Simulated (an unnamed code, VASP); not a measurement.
Au in VASP and in the unnamed code

```
Au
1.0
     0.00000    2.02406    2.02406
     2.02406    0.00000    2.02406
     2.02406    2.02406    0.00000
Au
1
Cartesian
  0.0000 0.0000 0.0000
```

Alike in both runs: functional LDA; k mesh 16 × 16 × 16; occupations fermi-dirac, width 0.15 eV; no spin polarisation.

The unnamed code relaxed the structure, and its values are those at the end. VASP's run is a single point on that final structure, the one shown.

|  | VASP | unnamed code |
| --- | --- | --- |
| version | VASP 6.6.1 | unnamed code |
| potentials or method | VASP PAW LDA potentials, release 64 (Au), cutoff 520 eV | scalar-relativistic, plane waves, PAW |
| valence electrons in the cell | 11 | 19 |

VASP gave:

| Property | Result |
| --- | --- |
| gap on the k mesh at the Fermi level (eV) | none |
| pressure (GPa) | 0.5 |

What did the unnamed code give for the same quantities?

gap on the k mesh at the Fermi level (eV): none; pressure (GPa): 0.0.

LDA's correlation is that of Perdew and Zunger in VASP and of Perdew and Wang (1992) in the unnamed code. A gap of «none» marks a metal or a gap that the smearing closes. VASP's potentials hold 11 valence electrons a cell and the unnamed code's 19, so a difference there can come from the potentials and not from the codes.

Neither program's run includes spin-orbit coupling.

How long it took:

|  | VASP | unnamed code |
| --- | --- | --- |
| wall time | not given | 3.3 s |
| run on | 1 core | 4 threads |
| processor | AMD EPYC 7R13 (Zen 3) | Arm Neoverse V1 |
| launch command | `mpirun -np 1 vasp_std > vasp.out` | `dft run input.yaml --threads 4 --pin off --max-ram 10240MiB --backend cpu --events-out ev --progress --plain --runs-dir out` |

Each run was timed once on a shared host, so it is rough. The unnamed code's time covers its whole relaxation, of 4 steps. The unnamed code was a development build. These times show the scale of the cost.
